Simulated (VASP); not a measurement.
FrCl: single point with PBE

FrCl:

```
Fr Cl
1.0
     0.00000    3.77502    3.77502
     3.77502    0.00000    3.77502
     3.77502    3.77502    0.00000
Fr Cl
1 1
Direct
  0.50000 0.50000 0.50000
  0.00000 0.00000 0.00000
```

```json
{
 "Program": "VASP 6.6.1",
 "Task": "single point",
 "Functional": "PBE",
 "Potentials or basis": "VASP PAW PBE potentials, release 64 (Fr_sv, Cl)",
 "Cutoff": "500 eV",
 "k mesh": "4 × 4 × 4",
 "Occupations": "gaussian, width 0.05 eV",
 "Spin": "no spin polarisation"
}
```

```json
{"Pressure": "-1.1 GPa", "Band gap on the k mesh": "4.02 eV (least direct gap 4.03 eV)"}
```

Levels at points of the mesh, in eV from the valence-band top:
```
           k point  band 4  band 5  band 6  band 7  band 8  band 9  band 10  band 11  band 12  band 13
(0.00, 0.00, 0.00)   -5.05   -5.05   -0.02   -0.02   -0.02    4.02     6.94     6.94     6.94     7.87
(0.50, 0.00, 0.00)   -5.06   -5.06   -0.48   -0.23   -0.23    6.24     7.25     8.31     8.31     9.75
(0.50, 0.50, 0.00)   -5.17   -5.17    0.00    0.00    0.00    5.55     6.44     8.25     8.72     8.83
```

Wall time 39 s on 1 thread of Intel Xeon 8259CL (shared host), peak memory 0.24 GiB.

Caveat: spin-orbit coupling is left out, which moves the levels of the heavy elements. A k mesh can miss the band edges.
